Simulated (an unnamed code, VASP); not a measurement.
One calculation of Co, two programs

```xyz
3
Lattice="3.7650 0.0000 0.0000 -1.8825 3.2606 0.0000 0.0000 0.0000 2.3049" Properties=species:S:1:pos:R:3 pbc="T T T"
Co    0.0000    0.0000    0.0000
Co    0.0000    2.1737    1.1525
Co    1.8825    1.0869    1.1525
```

Alike in both runs: task single point; functional LDA; k mesh 11 × 11 × 15; occupations fermi-dirac, width 0.1 eV; no spin polarisation.

|  | VASP | unnamed code |
| --- | --- | --- |
| version | VASP 6.6.1 | unnamed code |
| potentials or method | VASP PAW LDA potentials, release 64 (Co), cutoff 520 eV | plane waves (420 eV) with PAW, scalar-relativistic |
| valence electrons in the cell | 27 | 51 |

VASP gave:

| Item | Value |
| --- | --- |
| pressure (GPa) | 12.3 |
| traceless stress, the component that is largest in VASP (GPa) | -0.14 |

Q: What did the unnamed code give for the same quantities?

A: Pressure (GPa): 13.4; traceless stress, the component that is largest in VASP (GPa): -0.18.

LDA's correlation is that of Perdew and Zunger in VASP and of Perdew and Wang (1992) in the unnamed code. VASP's potentials hold 27 valence electrons a cell and the unnamed code's 51, so a difference there can come from the potentials and not from the codes.

Run times:

|  | VASP | unnamed code |
| --- | --- | --- |
| wall time | not given | 3.4 s |
| run on | 1 core | 2 threads |
| processor | Intel Xeon Platinum 8488C (Sapphire Rapids) | Arm Neoverse V2 |
| launch command | `mpirun -np 1 vasp_std > vasp.out` | not recorded |

Each time is that of a single run on a shared host, so it is rough. A run may also have computed things that aren't shown. The unnamed code was a development build.
